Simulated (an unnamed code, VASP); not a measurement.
One calculation of SiN, two programs

File INCAR:

```
SYSTEM = SiN
  PREC = Accurate
  ENCUT = 520
  EDIFF = 1E-6
  ISMEAR = 0
  SIGMA = 0.1
  LREAL = .FALSE.
  LASPH = .TRUE.
  NELM = 60
  ALGO = Normal
  ISIF = 2
  LWAVE = .FALSE.
  LCHARG = .TRUE.
  GGA = PE
  LELF = .TRUE.
  LVHAR = .TRUE.
  NBANDS = 28
```

File KPOINTS:

```
Automatic mesh
0
G
  4 4 6
  0 0 0
```

POSCAR

```
SiN
1.0
    5.5685749900      0.0000000000      0.0000000000
    0.0000000000      4.1687491600      0.0000000000
    0.0000000000      0.0000000000      2.7137449400
Si N
4 4
Direct
    0.2500000000      0.3832403400      0.2500000000
    0.2500000000      0.6167596600      0.7500000000
    0.7500000000      0.6167596600      0.7500000000
    0.7500000000      0.3832403400      0.2500000000
    0.0000000000      0.1697209300      0.1690973500
    0.5000000000      0.8302790700      0.6690973500
    0.5000000000      0.1697209300      0.3309026500
    0.0000000000      0.8302790700      0.8309026500
```

Input for the unnamed code:

```yaml
crystal:
  lattice:
    - [5.56857499, 0.0, 0.0]
    - [0.0, 4.16874916, 0.0]
    - [0.0, 0.0, 2.71374494]
  atoms:
    - { symbol: Si, position: [0.25, 0.38324034, 0.25] }
    - { symbol: Si, position: [0.25, 0.61675966, 0.75] }
    - { symbol: Si, position: [0.75, 0.61675966, 0.75] }
    - { symbol: Si, position: [0.75, 0.38324034, 0.25] }
    - { symbol: "N", position: [0.0, 0.16972093, 0.16909735] }
    - { symbol: "N", position: [0.5, 0.83027907, 0.66909735] }
    - { symbol: "N", position: [0.5, 0.16972093, 0.33090265] }
    - { symbol: "N", position: [0.0, 0.83027907, 0.83090265] }
basis:
  ecutwfc: 420
kpoints:
  mp_grid: { grid: [4, 4, 6] }
hamiltonian:
  xc: pbe
scf:
  occupations: { method: gaussian, width: 0.1 }
  lower_state_search: "off"
output:
  forces: true
  stress: true
  eigenvalues: true
```

Alike in both runs: task single point; functional PBE; k mesh 4 × 4 × 6; occupations gaussian, width 0.1 eV; no spin polarisation.

|  | VASP | unnamed code |
| --- | --- | --- |
| version | VASP 6.6.1 | unnamed code |
| potentials or method | VASP PAW PBE potentials, release 64 (Si, N) | scalar-relativistic, plane waves, PAW |
| plane-wave cutoff (eV) | 520 | 420 |
| valence electrons in the cell | 36 | 36 |

VASP gave:

* gap on the k mesh at the Fermi level (eV): none
* rms of the force components (eV/Å): 11.391

Task: Estimate the unnamed code's values.

Result: gap on the k mesh at the Fermi level (eV): none; rms of the force components (eV/Å): 11.422.

Atom by atom the forces differ by 0.036 eV/Å (rms over components). A gap of «none» marks a metal or a gap that the smearing closes.

The k mesh is coarse, so the values compare programs but aren't converged.

Time and hardware:

|  | unnamed code | VASP |
| --- | --- | --- |
| wall time | 1.9 s | not given |
| run on | 1 thread | 1 core |
| processor | AMD EPYC 9R14 (Zen 4) | AMD EPYC 7R13 (Zen 3) |
| launch command | `dft run input.yaml --threads 1 --pin off --max-ram 2560MiB --backend cpu --events-out ev --progress --plain --runs-dir out` | `mpirun -np 1 vasp_std > vasp.out` |

Each time is that of a single run on a shared host, so it is rough. A time includes anything else that the run computed. The unnamed code was a development build.
